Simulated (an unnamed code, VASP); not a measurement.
**AlP: VASP beside the unnamed code**

```
P Al
1.0
     0.00000    2.72550    2.72550
     2.72550    0.00000    2.72550
     2.72550    2.72550    0.00000
P Al
1 1
Cartesian
  4.0882 4.0882 4.0882
  0.0000 0.0000 0.0000
```

Alike in both runs: task single point; functional PBEsol; k mesh 8 × 8 × 8; occupations gaussian, width 0.1 eV; no spin polarisation.

|  | VASP | unnamed code |
| --- | --- | --- |
| version | VASP 6.6.1 | unnamed code |
| potentials or method | VASP PAW PBE potentials, release 64 (P, Al), cutoff 500 eV | all-electron LAPW, scalar-relativistic |

VASP gave:

```
gap on the k mesh at the Fermi level (eV) : 1.43
least direct gap on the mesh (eV)         : 3.25
pressure (GPa)                            : 1.0
```

Problem. Estimate the unnamed code's values.

Solution. gap on the k mesh at the Fermi level (eV): 1.43; least direct gap on the mesh (eV): 3.24; pressure (GPa): 0.9.

VASP's potentials were made for PBE, not for PBEsol. The unnamed code ran all-electron here, and VASP with PAW potentials.

How long it took:

- unnamed code: 4.1 s of wall time on 1 thread of an Arm Neoverse V2, started by `dft run input.yaml --threads 1 --pin off --max-ram 3072MiB --backend cpu --events-out ev --progress --plain --runs-dir out`.

Each run was timed once on a shared host, so it is rough. A run may also have computed things that aren't shown. The unnamed code was a development build.
